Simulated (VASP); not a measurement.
Write the native input for VASP 6.6.1 that does the following.

```
Task                   : single point
Functional             : PBE
Potentials or basis    : VASP PAW PBE potentials, release 64 (Ge_d)
Cutoff                 : 410 eV
k mesh                 : 1 × 1 × 1, shifted
Occupations            : fermi-dirac, width 0.1034 eV
Spin                   : no spin polarisation
Dipole correction      : no
Mended                 : yes
Further INCAR settings : ALGO = Normal; EDIFF = 1e-06; NBANDS = 111; ISYM = -1
```

The structure of Ge lies in POSCAR:

```
Ge
1.0
    6.6784480000      0.0216250000     -0.1503050000
    0.0216250000      7.0326220000     -0.1691540000
   -0.1503050000     -0.1691540000      6.8752970000
Ge
14
Direct
    0.1415347141      0.8465479191      0.8279686451
    0.5201664087      0.2095969374      0.8304836536
    0.7247699715      0.8688463766      0.7002452971
    0.9379216257      0.1482563974      0.4587462145
    0.3485487519      0.0468510759      0.0951988935
    0.8982520722      0.1764935303      0.8871323471
    0.1635769822      0.4848586695      0.7368380190
    0.8996029424      0.5256239204      0.3599220817
    0.5213548628      0.5828658684      0.7077729640
    0.1444346972      0.3888813290      0.1329840863
    0.3226749201      0.0559477772      0.5264931019
    0.5666527998      0.7275727144      0.3794751825
    0.5552298291      0.3776361632      0.3317582480
    0.8344715248      0.8693841405      0.1165770799
```

The input as run:

INCAR

```
SYSTEM = Ge
ALGO     = Normal         ! electronic algorithm
EDIFF    = 1E-6           ! SCF threshold, eV
ENCUT    = 410            ! plane-wave cutoff, eV
GGA      = PE             ! functional
GGA_COMPAT= .False.      
ISIF     = 2              ! what is computed and relaxed
ISMEAR   = -1             ! smearing method
ISYM     = -1           
LASPH    = .True.         ! aspherical terms in the spheres
LCHARG   = .True.         ! write CHGCAR
LELF     = .True.         ! ELF
LREAL    = .False.        ! projectors in reciprocal space
LVHAR    = .True.       
LWAVE    = .False.        ! write WAVECAR
NBANDS   = 111            ! bands
NELM     = 120            ! most SCF steps
PREC     = Accurate       ! precision mode
SIGMA    = 0.1034         ! smearing width, eV
```

KPOINTS

```
explicit points
1
Reciprocal
  0.25000000   0.25000000   0.25000000 1
```

Potentials or basis: VASP PAW PBE potentials, release 64 (Ge_d).

Run with:

```console
$ cat potpaw_PBE.64/Ge_d/POTCAR > POTCAR
$ mpirun -np 1 vasp_std > vasp.out
```

Results of the run:

```yaml
Pressure: -0.5 GPa
Largest_force: 2.247 eV/Å
```

Caveat: the atoms stand as in a frame of molecular dynamics.

It took 75 s on 1 thread of Intel(R) Xeon(R) Platinum 8259CL CPU @ 2.50GHz (Skylake/Cascade Lake), on a shared host, peak memory 0.3 GiB.
